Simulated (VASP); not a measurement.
Wanted: the native input for a VASP 6.6.1 run.

* Task: single point
* Functional: PBE
* Potentials or basis: VASP PAW PBE potentials, release 64 (Li_sv, Br)
* Cutoff: 750 eV
* k mesh: 3 × 3 × 3
* Occupations: gaussian, width 0.01 eV
* Spin: no spin polarisation
* Dipole correction: no
* Further INCAR settings: ALGO = Normal; EDIFF = 1e-06; NBANDS = 12

The structure of LiBr lies in POSCAR:

```
LiBr
1.0
    0.0000000000      2.7506500000      2.7506500000
    2.7506500000      0.0000000000      2.7506500000
    2.7506500000      2.7506500000      0.0000000000
Li Br
1 1
Direct
    0.0357628556      0.0049882591     -0.0010173139
    0.4968938548      0.4995667464      0.5000883615
```

These files were run (other wordings do the same):

INCAR

```
SYSTEM = LiBr
  PREC = Accurate
  ENCUT = 750
  EDIFF = 1E-6
  ISMEAR = 0
  SIGMA = 0.01
  LREAL = .False.
  LASPH = .True.
  NELM = 120
  ALGO = Normal
  ISIF = 2
  LWAVE = .False.
  LCHARG = .True.
  GGA = PE
  LELF = .True.
  LVHAR = .True.
  NBANDS = 12
  GGA_COMPAT = .False.
```

KPOINTS

```
regular mesh
0
Gamma
  3 3 3
  0 0 0
```

Potentials or basis: VASP PAW PBE potentials, release 64 (Li_sv, Br).

Run with:

```console
$ cat potpaw_PBE.64/Li_sv/POTCAR potpaw_PBE.64/Br/POTCAR > POTCAR
$ mpirun -np 1 vasp_std > vasp.out
```

Results of the run:

```yaml
Pressure: 1.1 GPa
Largest_force: 0.075 eV/Å
Band_gap_on_the_k_mesh: 4.92 eV
```

Caveat: the k points lie up to 0.66 Å⁻¹ apart.

Wall time 26 s on 1 thread of Intel Xeon 8259CL, with other jobs on the host, peak memory 0.2 GiB.
